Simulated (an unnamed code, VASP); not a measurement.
## One calculation of C, two programs

File INCAR:

```
PREC = Accurate
ENCUT = 520
EDIFF = 1E-6
ISMEAR = 0
SIGMA = 0.03
LREAL = False
LASPH = True
NELM = 60
ALGO = Normal
ISIF = 2
LWAVE = False
LCHARG = False
GGA = PE
IVDW = 12
NBANDS = 16
```

The input KPOINTS:

```
Automatic mesh
0
Gamma
  18 18 18
```

File POSCAR:

```
C
1.0
    1.2324394249      0.7115492337      6.9346594540
   -1.2324394249      0.7115492337      6.9346594540
    0.0000000000     -1.4230984675      6.9346594540
C
4
Direct
    0.0811523517      0.0811523517      0.0811523517
    0.9188476483      0.9188476483      0.9188476483
    0.2521616043      0.2521616043      0.2521616043
    0.7478383957      0.7478383957      0.7478383957
```

Input for the unnamed code:

```yaml
crystal:
  lattice:
    - [1.2324394249, 0.7115492337, 6.934659454]
    - [-1.2324394249, 0.7115492337, 6.934659454]
    - [0.0, -1.4230984675, 6.934659454]
  atoms:
    - { symbol: C, position: [0.0811523517, 0.0811523517, 0.0811523517] }
    - { symbol: C, position: [0.9188476483, 0.9188476483, 0.9188476483] }
    - { symbol: C, position: [0.2521616043, 0.2521616043, 0.2521616043] }
    - { symbol: C, position: [0.7478383957, 0.7478383957, 0.7478383957] }
basis:
  ecutwfc: 420
kpoints:
  mp_grid: { grid: [18, 18, 18] }
hamiltonian:
  xc: pbe
  dispersion: d3bj
scf:
  occupations: { method: gaussian, width: 0.03 }
output:
  forces: true
  stress: true
  eigenvalues: true
```

Alike in both runs: task single point; functional PBE; dispersion D3(BJ); k mesh 18 × 18 × 18; occupations gaussian, width 0.03 eV; no spin polarisation.

|  | VASP | unnamed code |
| --- | --- | --- |
| version | VASP 6.6.1 | unnamed code |
| potentials or method | VASP PAW PBE potentials, release 64 (C) | scalar-relativistic, plane waves, PAW |
| plane-wave cutoff (eV) | 520 | 420 |
| valence electrons in the cell | 16 | 16 |

The unnamed code gave:

```
gap on the k mesh at the Fermi level (eV)                     : 0.25
least direct gap on the mesh (eV)                             : 0.25
pressure (GPa)                                                : 0.0
traceless stress, the component that is largest in VASP (GPa) : -0.01
```

Problem. Estimate VASP's values.

Solution. gap on the k mesh at the Fermi level (eV): 0.25; least direct gap on the mesh (eV): 0.25; pressure (GPa): 0.4; traceless stress, the component that is largest in VASP (GPa): -0.52.

Run times:

|  | unnamed code | VASP |
| --- | --- | --- |
| wall time | 6.1 s | not given |
| run on | 2 threads | 1 core |
| processor | Intel Xeon at 2.7 GHz | Intel Xeon Platinum 8375C (Ice Lake) |
| launch command | `dft run input.yaml --threads 2 --pin off --max-ram 5120MiB --backend cpu --events-out ev --progress --plain --runs-dir out` | `mpirun -np 1 vasp_std > vasp.out` |

Each time is that of a single run on a shared host, so it is rough. A run may also have computed things that aren't shown. The unnamed code was a development build. These times show the scale of the cost.
